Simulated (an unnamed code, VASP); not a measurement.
One calculation of SrB, two programs

```xyz
4
Lattice="4.8798 0.0000 0.0000 0.0000 4.8798 0.0000 0.0000 0.0000 3.5631" Properties=species:S:1:pos:R:3 pbc="T T T"
Sr    0.0000    2.4399    1.7805
Sr    2.4399    0.0000    1.7826
B     2.4399    2.4399    0.0000
B     0.0000    0.0000    0.0000
```

Change from the starting cell: species swapped into the SnO type (P4/nmm, No. 129).

Alike in both runs: functional PBE; k mesh 4 × 4 × 4; occupations gaussian, width 0.1 eV; no spin polarisation.

The unnamed code relaxed the structure, and its values are those at the end. VASP's run is a single point on that final structure, the one shown.

|  | VASP | unnamed code |
| --- | --- | --- |
| version | VASP 6.6.1 | unnamed code |
| potentials or method | VASP PAW PBE potentials, release 64 (Sr_sv, B) | scalar-relativistic, plane waves, PAW |
| plane-wave cutoff (eV) | 520 | 420 |
| valence electrons in the cell | 26 | 26 |

```csv
,VASP,unnamed code,unnamed code less VASP
gap on the k mesh at the Fermi level (eV),none,none,-
pressure (GPa),0.3,0.1,-0.20
```

A gap of «none» marks a metal or a gap that the smearing closes.

The k mesh is coarse, so the values compare programs but aren't converged.

Run times:

|  | unnamed code | VASP |
| --- | --- | --- |
| wall time | 54 s | not given |
| run on | 1 thread | 1 core |
| processor | Arm Neoverse N1 | Intel Xeon 6975P-C (Granite Rapids) |
| launch command | `dft run input.yaml --threads 1 --pin off --max-ram 2560MiB --backend cpu --events-out ev --progress --plain --runs-dir out` | `mpirun -np 1 vasp_std > vasp.out` |

Each time is that of a single run on a host shared with other jobs, which can slow it. The unnamed code's time covers its whole relaxation, of 16 steps. The unnamed code was a development build. These times show the scale of the cost.
